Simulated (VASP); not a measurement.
Here is a VASP 6.6.1 calculation.

The input INCAR:

```
SYSTEM = La2O3
PREC     = Accurate       ! precision mode
ENCUT    = 600            ! plane-wave cutoff, eV
EDIFF    = 1E-6           ! SCF threshold, eV
ISMEAR   = 0              ! smearing method
SIGMA    = 0.1            ! smearing width, eV
LREAL    = .FALSE.        ! projectors in reciprocal space
LASPH    = .TRUE.         ! aspherical terms in the spheres
NELM     = 200            ! most SCF steps
ALGO     = Normal         ! electronic algorithm
ISIF     = 2              ! what is computed and relaxed
LWAVE    = .FALSE.        ! write WAVECAR
LCHARG   = .TRUE.         ! write CHGCAR
LELF     = .TRUE.         ! ELF
LVHAR    = .TRUE.       
NBANDS   = 28             ! bands
GGA_COMPAT= .FALSE.      
LMAXMIX  = 6              ! l up to which the mixer works
```

File KPOINTS:

```
regular mesh
0
G
  6 6 4
  0 0 0
```

POSCAR

```
La2O3
1.0
    3.9200000000      0.0000000000      0.0000000000
   -1.9600000000      3.3948196000      0.0000000000
    0.0000000000      0.0000000000      6.1000000000
La O
2 3
Direct
    0.3333333000      0.6666667000      0.2450000000
    0.6666667000      0.3333333000      0.7550000000
    0.0000000000      0.0000000000      0.0000000000
    0.3333333000      0.6666667000      0.6450000000
    0.6666667000      0.3333333000      0.3550000000
```

Potentials or basis: VASP PAW LDA potentials, release 64 (La, O).

Run with:

```console
$ cat potpaw_LDA.64/La/POTCAR potpaw_LDA.64/O/POTCAR > POTCAR
$ mpirun -np 1 vasp_std > vasp.out
```

Task: What does it give for the pressure?

Result: -5.8 GPa.

Task: Predict the largest force.

Result: 0.289 eV/Å.

Task: Estimate the band gap on the k mesh.

Result: 3.75 eV (least direct gap 3.82 eV).

Forces on the atoms (eV/Å):
```
La   0.000  0.000  0.289
La   0.000  0.000 -0.289
O    0.000  0.000  0.000
O    0.000  0.000  0.056
O    0.000  0.000 -0.056
```

Caveat: the cell stands under tension; spin-orbit coupling is left out, which moves the levels of the heavy elements. A k mesh can miss the band edges.

Cost: the LDA single point behind this (5 atoms in its input) took 73 s of wall time on one MPI rank of Intel Xeon 8481C. The host was shared with other jobs.
